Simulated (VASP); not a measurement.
Write the native input for VASP 6.6.1 that does the following.

* Task: single point
* Functional: PBE
* Dispersion: D3(BJ)
* Potentials or basis: VASP PAW PBE potentials, release 64 (Al)
* Cutoff: 520 eV
* k mesh: 10 × 10 × 10
* Occupations: gaussian, width 0.15 eV
* Spin: no spin polarisation
* Dipole correction: no
* Further INCAR settings: ALGO = Fast; EDIFF = 1e-06; NBANDS = 22

The structure of Al lies in POSCAR:

```
Al
1.0
   -4.0479600000      4.0479600000      0.0000000000
   -4.0479600000      0.0000000000      4.0479600000
    0.0000000000      4.0479600000      4.0479600000
Al
8
Direct
   -0.0145510318      0.0000000000      0.0000000000
    0.5000000000      0.0000000000      0.0000000000
    0.0000000000      0.5000000000      0.0000000000
    0.0000000000      0.0000000000      0.5000000000
    0.5000000000      0.5000000000      0.0000000000
    0.5000000000      0.0000000000      0.5000000000
    0.0000000000      0.5000000000      0.5000000000
    0.5000000000      0.5000000000      0.5000000000
```

This cell differs from its parent crystal: atom 1 (Al) moved +0.083 Å towards its neighbour atom 2 (Al) at 2.862 Å.

One way to write it, as run:

INCAR

```
SYSTEM = Al
  PREC = Accurate
  ENCUT = 520
  EDIFF = 1E-6
  ISMEAR = 0
  SIGMA = 0.15
  LREAL = .FALSE.
  LASPH = .TRUE.
  NELM = 100
  ALGO = Fast
  ISIF = 2
  LWAVE = .FALSE.
  LCHARG = .FALSE.
  GGA = PE
  IVDW = 12
  NBANDS = 22
```

KPOINTS

```
regular mesh
0
G
  10 10 10
  0 0 0
```

Potentials or basis: VASP PAW PBE potentials, release 64 (Al).

Command:

```bash
$ cat potpaw_PBE.64/Al/POTCAR > POTCAR
$ mpirun -np 1 vasp_std > vasp.out
```

It gave:

| Quantity | Value |
| --- | --- |
| Pressure | -3.7 GPa |
| Largest force | 0.369 eV/Å |
| Band gap on the k mesh | zero (bands 12 and 13 overlap by 2.82 eV) |
| Dispersion energy per atom | -0.335 eV |

Caveat: the cell differs from its parent crystal (atom 1 (Al) moved +0.083 Å towards its neighbour atom 2 (Al) at 2.862 Å); the cell stands under tension.

Run time: 4.1 min on 1 thread of Intel(R) Xeon(R) 6975P-C (Granite Rapids), with other jobs on the host, peak memory 0.54 GiB.
